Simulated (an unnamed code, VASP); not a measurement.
# One calculation of Ir, two programs

```
Ir
1.0
     2.73697    0.00000    0.00000
     0.00000    2.73697    0.00000
     0.00000    0.00000   24.67664
Ir
6
Direct
  0.50000 0.50000 0.30393
  0.00000 0.00000 0.38236
  0.50000 0.50000 0.46079
  0.00000 0.00000 0.53921
  0.50000 0.50000 0.61764
  0.00000 0.00000 0.69607
```

Alike in both runs: task single point; functional PBE; k mesh 19 × 19 × 1; occupations gaussian, width 0.1 eV; no spin polarisation.

```csv
,VASP,unnamed code
version,VASP 6.6.1,unnamed code
potentials or method,"VASP PAW PBE potentials, release 64 (Ir)","scalar-relativistic, plane waves, PAW"
plane-wave cutoff (eV),520,420
valence electrons in the cell,54,102
```

|  | VASP | unnamed code | unnamed code less VASP |
| --- | --- | --- | --- |
| gap on the k mesh at the Fermi level (eV) | none | none | - |
| rms of the force components (eV/Å) | 0.454 | 0.463 | +0.0096 |

Atom by atom the forces differ by 0.012 eV/Å (rms over components). A gap of «none» marks a metal or a gap that the smearing closes. VASP's potentials hold 54 valence electrons a cell and the unnamed code's 102, so a difference there can come from the potentials and not from the codes.

Neither program's run includes spin-orbit coupling.

Cost of the runs:

|  | VASP | unnamed code |
| --- | --- | --- |
| wall time | not given | 26 s |
| run on | 1 core | 2 threads |
| processor | Intel Xeon 6975P-C (Granite Rapids) | Arm Neoverse V1 |
| launch command | `mpirun -np 1 vasp_std > vasp.out` | `dft run input.yaml --threads 2 --pin off --max-ram 5120MiB --backend cpu --events-out ev --progress --plain --runs-dir out` |

Each run was timed once on a shared host, so it is rough. A run may also have computed things that aren't shown. The unnamed code was a development build.
